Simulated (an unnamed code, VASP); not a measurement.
## One calculation of S, two programs

Contents of INCAR:

```
PREC     = Accurate       # precision mode
ENCUT    = 600            # plane-wave cutoff, eV
EDIFF    = 1E-7           # SCF threshold, eV
ISMEAR   = 0              # smearing method
SIGMA    = 0.1            # smearing width, eV
LREAL    = F              # projectors in reciprocal space
LASPH    = T              # aspherical terms in the spheres
NELM     = 80             # most SCF steps
ALGO     = Normal         # electronic algorithm
ISIF     = 3              # what is computed and relaxed
LWAVE    = F              # write WAVECAR
LCHARG   = F              # write CHGCAR
GGA      = PE             # functional
IBRION   = 2              # ionic algorithm
NSW      = 90             # ionic steps
EDIFFG   = -0.04          # ionic threshold
```

KPOINTS

```
regular mesh
0
Gamma
  4 4 4
```

Contents of POSCAR:

```
S
1.0
   -3.4292856400      3.4292856400      3.4292856400
    3.4292856400     -3.4292856400      3.4292856400
    3.4292856400      3.4292856400     -3.4292856400
S
6
Direct
    0.6250000000      0.2500000000      0.8750000000
    0.8750000000      0.6250000000      0.2500000000
    0.7500000000      0.6250000000      0.8750000000
    0.2500000000      0.8750000000      0.6250000000
    0.8750000000      0.7500000000      0.6250000000
    0.6250000000      0.8750000000      0.7500000000
```

Input for the unnamed code:

```yaml
crystal:
  lattice:
    - [-3.42928564, 3.42928564, 3.42928564]
    - [3.42928564, -3.42928564, 3.42928564]
    - [3.42928564, 3.42928564, -3.42928564]
  atoms:
    - { symbol: S, position: [0.625, 0.25, 0.875] }
    - { symbol: S, position: [0.875, 0.625, 0.25] }
    - { symbol: S, position: [0.75, 0.625, 0.875] }
    - { symbol: S, position: [0.25, 0.875, 0.625] }
    - { symbol: S, position: [0.875, 0.75, 0.625] }
    - { symbol: S, position: [0.625, 0.875, 0.75] }
basis:
  ecutwfc: 420
kpoints:
  mp_grid: { grid: [4, 4, 4] }
hamiltonian:
  xc: pbe
scf:
  occupations: { method: gaussian, width: 0.1 }
  lower_state_search: "off"
output:
  forces: true
  stress: true
  eigenvalues: true
relax:
  adjacent_minimum: "off"
  f_tol: 0.04
  max_steps: 70
  cell: { stress_tol: 0.4 }
```

Alike in both runs: task relaxation of cell and atoms; functional PBE; k mesh 4 × 4 × 4; occupations gaussian, width 0.1 eV; no spin polarisation.

|  | VASP | unnamed code |
| --- | --- | --- |
| version | VASP 6.6.1 | unnamed code |
| potentials or method | VASP PAW PBE potentials, release 64 (S), cutoff 600 eV | scalar-relativistic, plane waves, PAW |
| valence electrons in the cell | 36 | 36 |

|  | VASP | unnamed code | unnamed code less VASP |
| --- | --- | --- | --- |
| gap on the k mesh at the Fermi level, each at its own relaxed structure (eV) | none | none | - |
| relaxed volume (Å³/atom) | 41.44 | 41.24 | -0.205 |
| relaxed length of the cell vector where the two differ most in proportion (Å) | 6.861 | 6.850 | -0.0113 |

A gap of «none» marks a metal or a gap that the smearing closes.

Noted on VASP's run: the volume moved by over 15 %.

Run times:

- unnamed code: 38 s of wall time on 1 thread of an Intel Xeon at 2.5 GHz (Skylake/Cascade Lake), started by `dft run input.yaml --threads 1 --pin off --max-ram 2560MiB --backend cpu --events-out ev --progress --plain --runs-dir out`.

Each run was timed once on a shared host, so it is rough. The unnamed code's time covers its whole relaxation, of 6 steps. The unnamed code was a development build.
